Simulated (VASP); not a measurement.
Here is a VASP 6.6.1 calculation.

File INCAR:

```
PREC = Accurate ; ENCUT = 600
EDIFF = 1E-6 ; ISMEAR = 0
SIGMA = 0.1 ; LREAL = F
LASPH = T ; NELM = 200
ALGO = Normal ; ISIF = 2
LWAVE = F ; LCHARG = F
ISPIN = 2 ; MAGMOM = 2.41 2.41
LORBIT = 11 ; LMAXMIX = 4
GGA = PS ; NBANDS = 19
GGA_COMPAT = F ; KPAR = 4
```

The input KPOINTS:

```
regular mesh
0
Gamma
  26 26 26
```

The input POSCAR:

```
Fe
1.0
   -2.2260127897      2.2260127897      1.1979421259
    2.2260127897     -2.2260127897      1.1979421259
    2.2260127897      2.2260127897     -1.1979421259
Fe
2
Direct
    0.0000000000      0.0000000000      0.0000000000
    0.7500000000      0.2500000000      0.5000000000
```

Potentials or basis: VASP PAW PBE potentials, release 64 (Fe).

The run is started by

```bash
$ cat potpaw_PBE.64/Fe/POTCAR > POTCAR
$ mpirun -np 4 vasp_std > vasp.out
```

Problem. What does it give for the net moment?

Solution. 4.43 μB per cell.

Problem. Predict the site moments.

Solution. Fe +2.19 μB.

Problem. Estimate the pressure.

Solution. -0.2 GPa.

Caveat: the PAW data sets were made with another functional, which shifts forces and pressure a little.

The PBEsol single point behind this (2 atoms in its input) took 9.3 min (wall time) on 4 MPI ranks of virtual AMD Turin. The host was shared with other jobs.
